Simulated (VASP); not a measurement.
# Mg (Im-3m) in VASP: single point with LDA

Aim: the single point of Mg with LDA.

All numbers are computed with VASP 6.6.1; they aren't measurements. Logs are shortened: lines on timing, memory, paths and dates and some standing lists are left out, and cuts for length are marked.

## 1. The cell of the first run

It takes space group Im-3m (No. 229, cubic). Conventional cell: a = 3.533 Å, b = 3.533 Å, c = 3.533 Å, α = 90.00°, β = 90.00°, γ = 90.00°. Mg (site symmetry m-3m) has 14 Mg at 3.06 to 3.53 Å within 4.0 Å.

This isn't the form of Mg at room conditions, which is hcp.

## 2. Single point, LDA

INCAR

```
PREC = Accurate
ENCUT = 600
EDIFF = 1E-6
ISMEAR = -1
SIGMA = 0.05
LREAL = False
LASPH = True
NELM = 120
ALGO = Normal
ISIF = 2
LWAVE = False
LCHARG = False
GGA = CA
NBANDS = 7
GGA_COMPAT = False
```

KPOINTS

```
Automatic mesh
0
Gamma
  15 15 15
```

POSCAR

```
Mg
1.0
   -1.7666199128      1.7666199128      1.7666199128
    1.7666199128     -1.7666199128      1.7666199128
    1.7666199128      1.7666199128     -1.7666199128
Mg
1
Direct
    0.0000000000      0.0000000000      0.0000000000
```

Potentials or basis: VASP PAW LDA potentials, release 64 (Mg).

Launch:

```
> cat potpaw_LDA.64/Mg/POTCAR > POTCAR
> mpirun -np 1 vasp_std > vasp.out
```

OUTCAR:

```text
PREC = Accurate
   ENCUT = 600
   EDIFF = 1E-6
   ISMEAR = -1
   LREAL = False
   LASPH = True
   NELM = 120
   ISIF = 2
   GGA = CA

 ion  position               nearest neighbor table
   1  0.000  0.000  0.000-

  LATTYP: Found a body centered cubic cell.
 ALAT       =     3.5332398256

  Lattice vectors:

 A1 = (  -1.7666199128,   1.7666199128,   1.7666199128)
 A2 = (   1.7666199128,  -1.7666199128,   1.7666199128)
 A3 = (   1.7666199128,   1.7666199128,  -1.7666199128)

Analysis of symmetry for initial positions (statically):
=====================================================================
 Subroutine PRICEL returns:
 Original cell was already a primitive cell.

 Routine SETGRP: Setting up the symmetry group for a
 body centered cubic supercell.

 Subroutine GETGRP returns: Found 48 space group operations
 (whereof 48 operations were pure point group operations)
 out of a pool of 48 trial point group operations.

The static configuration has the point symmetry O_h .

Analysis of symmetry for dynamics (positions and initial velocities):
=====================================================================
 Subroutine PRICEL returns:
 Original cell was already a primitive cell.

 Routine SETGRP: Setting up the symmetry group for a
 body centered cubic supercell.

 Subroutine GETGRP returns: Found 48 space group operations
 (whereof 48 operations were pure point group operations)
 out of a pool of 48 trial point group operations.

The dynamic configuration has the point symmetry O_h .

 Subroutine INISYM returns: Found 48 space group operations
 (whereof 48 operations are pure point group operations),
 and found     1 'primitive' translations

----------------------------------------------------------------------------------------

                                     Primitive cell

  volume of cell :      22.0541

  direct lattice vectors                    reciprocal lattice vectors
    -1.766619913  1.766619913  1.766619913     0.000000000  0.283026358  0.283026358
     1.766619913 -1.766619913  1.766619913     0.283026358  0.000000000  0.283026358
     1.766619913  1.766619913 -1.766619913     0.283026358  0.283026358  0.000000000

  length of vectors
     3.059875447  3.059875447  3.059875447     0.400259714  0.400259714  0.400259714

  position of ions in fractional coordinates (direct lattice)
     0.000000000  0.000000000  0.000000000

  ion indices of the primitive-cell ions
   primitive index   ion index
                 1           1

----------------------------------------------------------------------------------------

 KPOINTS: Automatic mesh

Automatic generation of k-mesh.
 Grid dimensions read from file:
 generate k-points for:   15   15   15

 Generating k-lattice:

  Cartesian coordinates                     Fractional coordinates (reciprocal lattice)
     0.000000000  0.018868424  0.018868424     0.066666667  0.000000000  0.000000000
     0.018868424  0.000000000  0.018868424     0.000000000  0.066666667  0.000000000
     0.018868424  0.018868424  0.000000000     0.000000000  0.000000000  0.066666667

  Length of vectors
     0.026683981  0.026683981  0.026683981

  Shift w.r.t. Gamma in fractional coordinates (k-lattice)
     0.000000000  0.000000000  0.000000000

 Subroutine IBZKPT returns following result:
 ===========================================

 Found    120 irreducible k-points:

 Following reciprocal coordinates:
            Coordinates               Weight
  0.000000  0.000000  0.000000      1.000000
  0.066667  0.000000  0.000000     12.000000
  0.133333  0.000000  0.000000     12.000000
  0.200000  0.000000  0.000000     12.000000
  0.266667  0.000000  0.000000     12.000000
  0.333333  0.000000  0.000000     12.000000
[... 16 lines left out ...]
  0.333333  0.200000  0.000000     48.000000
  0.400000  0.200000 -0.000000     24.000000
 [... further k-points ...]
   k-points           NKPTS =    120   k-points in BZ     NKDIM =    120   number of bands    NBANDS=      7
   number of dos      NEDOS =    301   number of ions     NIONS =      1
   total plane-waves  NPLWV =  13824
   dimension x,y,z NGX =    24 NGY =   24 NGZ =   24
   dimension x,y,z NGXF=    48 NGYF=   48 NGZF=   48
   ions per type =               1
   NGX,Y,Z   is equivalent  to a cutoff of  13.04, 13.04, 13.04 a.u.
   NGXF,Y,Z  is equivalent  to a cutoff of  26.08, 26.08, 26.08 a.u.
 SYSTEM =  unknown system
   PREC   = accura    normal or accurate (medium, high low for compatibility)
   ISTART =      0    job   : 0-new  1-cont  2-samecut
   ICHARG =      2    charge: 1-file 2-atom 10-const
   ISPIN  =      1    spin polarized calculation?
   LNONCOLLINEAR =      F non collinear calculations
   LSORBIT =      F    spin-orbit coupling
   LASPH  =      T    aspherical Exc in radial PAW
   ENCUT  =  600.0 eV  44.10 Ry    6.64 a.u.   6.11  6.11  6.11*2*pi/ulx,y,z
   NELM   =    120;   NELMIN=  2; NELMDL= -5     # of ELM steps
   EDIFF  = 0.1E-05   stopping-criterion for ELM
   LREAL  =      F    real-space projection
   EDIFFG = 0.1E-04   stopping-criterion for IOM
   NSW    =      0    number of steps for IOM
   IBRION =     -1    ionic relax: 0-MD 1-quasi-New 2-CG
   NFREE  =      0    steps in history (QN), initial steepest desc. (CG)
   ISIF   =      2    stress and relaxation
   ISYM   =      2    0-nonsym 1-usesym 2-fastsym
   POTIM  = 0.5000    time-step for ionic-motion
   TEBEG  =    0.0;   TEEND  =   0.0 temperature during run
   PSTRESS=    0.0 pullay stress
   NELECT =       2.0000    total number of electrons
   NUPDOWN=      -1.0000    fix difference up-down
   EMIN   =  10.00;   EMAX   =-10.00  energy-range for DOS
   EFERMI =   0.00;   METHOD = LEGACY
   ISMEAR =    -1;   SIGMA  =   0.05  broadening in eV -4-tet -1-fermi 0-gaus
   EFERMI_NEDOS =   21; number of points for ismear=-14 and -15
   IALGO  =     38    algorithm
   IMIX   =      4    mixing-type and parameters
     AMIX     =   0.40;   BMIX     =  1.00
     AMIX_MAG =   1.60;   BMIX_MAG =  1.00
  volume/ion in A,a.u.               =      22.05       148.83
  Fermi-wavevector in a.u.,A,eV,Ry     =   0.735510  1.389912  7.360404  0.540974
  Thomas-Fermi vector in A             =   1.828724
   LORBIT       =      0    0 simple, 1 ext, 2 COOP (PROOUT), +10 PAW based schemes
   GGA     = CA    functional components
   LHFCALC =     F    Hartree Fock is set to
   AEXX    =    0.0000 exact exchange contribution
   IVDW    =     0    specifies the selected vdW correction
   LEPSILON=     F    determine dielectric tensor
   LRPA    =     F    only Hartree local field effects (RPA)
 non-spin polarized calculation
  energy-cutoff  :      600.00
  volume of cell :       22.05
 maximum number of plane-waves:       751
   NGX = 13   NGY = 13   NGZ = 13

 number of electron       2.0000000 magnetization

 Free energy of the ion-electron system (eV)
  ---------------------------------------------------
  ext. energy  EPLUGINS =         0.00000000
  ---------------------------------------------------
  free energy    TOTEN  =        -1.78216904 eV

  energy without entropy =       -1.77947593  energy(sigma->0) =       -1.78082248

 E-fermi :   2.6623     XC(G=0):  -8.8137

 val. band max:        2.6164651634   @ k =   0.3333   0.2667   0.0667
 cond. band min:       2.7135024912   @ k =  -0.4667   0.4667   0.1333
 fundamental gap:      0.0970373277
 Fermi energy:         2.6623261783

 k-point     1 :       0.0000    0.0000    0.0000
  band No.  band energies     occupation
      1      -4.4098      2.00000
      2      15.8917      0.00000
      3      15.8917      0.00000
      4      15.8917      0.00000
      5      18.0266      0.00000
      6      18.0267      0.00000
      7      18.0604      0.00000

 k-point     2 :       0.0667    0.0000    0.0000
  band No.  band energies     occupation
      1      -4.3024      2.00000
      2      14.6806      0.00000
      3      15.3794      0.00000
      4      15.3888      0.00000
      5      16.9822      0.00000
      6      17.2287      0.00000
      7      18.2634      0.00000

 k-point     3 :       0.1333    0.0000    0.0000
  band No.  band energies     occupation
      1      -3.9812      2.00000
      2      12.4098      0.00000
      3      14.4225      0.00000
      4      14.5551      0.00000
      5      15.9152      0.00000
      6      16.6561      0.00000
      7      18.5940      0.00000

 k-point     4 :       0.2000    0.0000    0.0000
  band No.  band energies     occupation
      1      -3.4484      2.00000
      2      10.0943      0.00000
      3      13.4896      0.00000
      4      13.7892      0.00000
      5      15.0009      0.00000
      6      16.0641      0.00000
      7      19.1449      0.00000

 k-point     5 :       0.2667    0.0000    0.0000
  band No.  band energies     occupation
      1      -2.7075      2.00000
      2       7.8967      0.00000
      3      12.7037      0.00000
      4      13.1616      0.00000
      5      14.2647      0.00000
      6      15.4854      0.00000
      7      19.8238      0.00000
[... 161 lines left out ...]
 k-point    22 :       0.2667    0.2000    0.0000
  band No.  band energies     occupation
      1      -0.5222      2.00000
      2       5.4764      0.00000
      3       7.1782      0.00000
      4      11.6020      0.00000
      5      15.9258      0.00000
      6      17.5062      0.00000
      7      20.2893      0.00000

 k-point    23 :       0.3333    0.2000    0.0000
  band No.  band energies     occupation
      1       0.6945      2.00000
      2       3.7611      0.00000
      3       6.8375      0.00000
      4      11.3275      0.00000
      5      15.7190      0.00000
      6      18.3867      0.00000
      7      19.9044      0.00000

 k-point    24 :       0.4000    0.2000   -0.0000
  band No.  band energies     occupation
      1       1.8386      2.00000
      2       2.4444      1.97471
      3       6.7298      0.00000
      4      11.2353      0.00000
      5      15.6410      0.00000
      6      19.0707      0.00000
      7      19.5066      0.00000

 [... further k-points ...]

------------------------ aborting loop because EDIFF is reached ----------------------------------------

  FORCE on cell =-STRESS in cart. coord.  units (eV):
  Direction    XX          YY          ZZ          XY          YZ          ZX
  --------------------------------------------------------------------------------------
  -------------------------------------------------------------------------------------
  Total       -0.1604419     -0.1604419     -0.1604419      0.0000000      0.0000000      0.0000000
  in kB      -11.6557206    -11.6557206    -11.6557206      0.0000000      0.0000000      0.0000000
  external PRESSURE =     -11.6557206 kB  Pullay stress =       0.0000000 kB

 VOLUME and BASIS-vectors are now :
 -----------------------------------------------------------------------------
  energy-cutoff  :      600.00
  volume of cell :       22.05
      direct lattice vectors                 reciprocal lattice vectors
    -1.766619913  1.766619913  1.766619913     0.000000000  0.283026358  0.283026358
     1.766619913 -1.766619913  1.766619913     0.283026358  0.000000000  0.283026358
     1.766619913  1.766619913 -1.766619913     0.283026358  0.283026358  0.000000000

 POSITION                                       TOTAL-FORCE (eV/Angst)
 -----------------------------------------------------------------------------------
      0.00000      0.00000      0.00000         0.000000     -0.000000     -0.000000
 -----------------------------------------------------------------------------------
    total drift:                                0.000000      0.000000      0.000000

  FREE ENERGIE OF THE ION-ELECTRON SYSTEM (eV)
  ---------------------------------------------------
  free  energy   TOTEN  =        -1.7821690414 eV

  energy  without entropy=       -1.7794759270  energy(sigma->0) =       -1.78082248
```

Wall time 7.7 s (1 thread of Intel Xeon 8481C, shared host); peak memory 0.14 GiB.

What came out:

```yaml
Free_energy: -1.7822 eV
Pressure: -1.2 GPa
Band_gap_on_the_k_mesh: zero (bands 1 and 2 overlap by 3.62 eV)
```

The gap in the log of VASP goes by the Fermi energy; the results here count the filled bands.